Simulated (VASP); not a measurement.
Write the native input for VASP 6.6.1 that does the following.

```
Task                   : single point
Functional             : PBE
Potentials or basis    : VASP PAW PBE potentials, release 64 (Hf_pv, S)
Cutoff                 : 500 eV
k mesh                 : 3 × 3 × 3
Occupations            : gaussian, width 0.2 eV
Spin                   : no spin polarisation
Dipole correction      : no
Further INCAR settings : ALGO = Normal; EDIFF = 1e-06; NBANDS = 44
```

The structure of Hf5S3 lies in POSCAR:

```
Hf5S3
1.0
    5.4047820764      0.0000000000      0.0000000000
    0.0000000000      5.4047820764      0.0000000000
    0.0000000000      0.0000000000      5.4047820763
Hf S
5 3
Direct
    0.5000000000      0.0000000000      0.0000000000
    0.0000000000      0.5000000000      0.0000000000
    0.0000000000      0.0000000000      0.5000000000
    0.0000000000      0.0000000000      0.0000000000
    0.5000000000      0.5000000000      0.5000000000
    0.0000000000      0.5000000000      0.5000000000
    0.5000000000      0.0000000000      0.5000000000
    0.5000000000      0.5000000000      0.0000000000
```

The cell was generated, and may not be a known phase.

One way to write it, as run:

INCAR

```
SYSTEM = Hf5S3
PREC     = Accurate       ! precision mode
ENCUT    = 500            ! plane-wave cutoff, eV
EDIFF    = 1E-6           ! SCF threshold, eV
ISMEAR   = 0              ! smearing method
SIGMA    = 0.2            ! smearing width, eV
LREAL    = .False.        ! projectors in reciprocal space
LASPH    = .True.         ! aspherical terms in the spheres
NELM     = 120            ! most SCF steps
ALGO     = Normal         ! electronic algorithm
ISIF     = 2              ! what is computed and relaxed
LWAVE    = .False.        ! write WAVECAR
LCHARG   = .False.        ! write CHGCAR
GGA      = PE             ! functional
NBANDS   = 44             ! bands
GGA_COMPAT= .False.
```

KPOINTS

```
regular mesh
0
Gamma
  3 3 3
  0 0 0
```

Potentials or basis: VASP PAW PBE potentials, release 64 (Hf_pv, S).

Command:

```sh
$ cat potpaw_PBE.64/Hf_pv/POTCAR potpaw_PBE.64/S/POTCAR > POTCAR
$ mpirun -np 1 vasp_std > vasp.out
```

Results of the run:

| Property | Result |
| --- | --- |
| Pressure | -0.5 GPa |
| Band gap on the k mesh | zero (bands 34 and 35 overlap by 1.11 eV) |

Caveat: the k points lie up to 0.39 Å⁻¹ apart, too coarse for converged energies and pressures of a metal; spin-orbit coupling is left out, which moves the levels of the heavy elements.

Wall time 69 s on 1 thread of Intel Xeon 8259CL, with other jobs on the host, peak memory 0.24 GiB.
